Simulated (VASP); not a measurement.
Runs of VASP 6.6.1 on Be. The structure is that of space group P6_3/mmc (No. 194), or close to it. The cells are those of the table. 

```csv
cell,gap on the mesh (eV),pressure (GPa)
"a = 2.357, b = 2.357, c = 3.781 Å, angles 90.0, 90.0, 120.0°, 2 atoms",none,-13.7
"a = 2.357, b = 2.357, c = 3.421 Å, angles 90.0, 90.0, 120.0°, 2 atoms",none,-2.9
"a = 2.242, b = 2.242, c = 3.511 Å, angles 90.0, 90.0, 120.0°, 2 atoms",none,(a)
"a = 2.414, b = 2.414, c = 3.511 Å, angles 90.0, 90.0, 120.0°, 2 atoms",none,-10.2
"a = 2.185, b = 2.185, c = 3.781 Å, angles 90.0, 90.0, 120.0°, 2 atoms",none,(b)
"a = 2.242, b = 2.242, c = 3.601 Å, angles 90.0, 90.0, 120.0°, 2 atoms",none,1.1
```

Alike in all rows: task single point; level PBE; potentials or basis VASP PAW PBE potentials, release 64 (Be); no spin polarisation; k mesh 24 × 24 × 14; cutoff (eV) 600; smearing gaussian 0.15 eV.

Problem. Fill in the values left out.

Solution. (a) 4.7; (b) 2.7.

Caveats: the stress differs along the axes, from -18 to -11 GPa (at least some runs); the stress differs along the axes, from -10 to 12 GPa (at least some runs); the cell stands under pressure (at least some runs); the stress differs along the axes, from -16 to 2 GPa (at least some runs); the stress differs along the axes, from -15 to 12 GPa (at least some runs); the stress differs along the axes, from -4 to 4 GPa (at least some runs).

A gap of «none» marks levels without a gap at the run's occupations.

Time and hardware: 6 timed runs behind this (PBE single point; inputs of 2 atoms) took 38 to 77 s of wall time each (median 40 s), on one MPI rank of various AMD EPYC and Intel Xeon processors. Launch command: `mpirun -np 1 vasp_std > vasp.out`. The hosts were shared with other jobs.
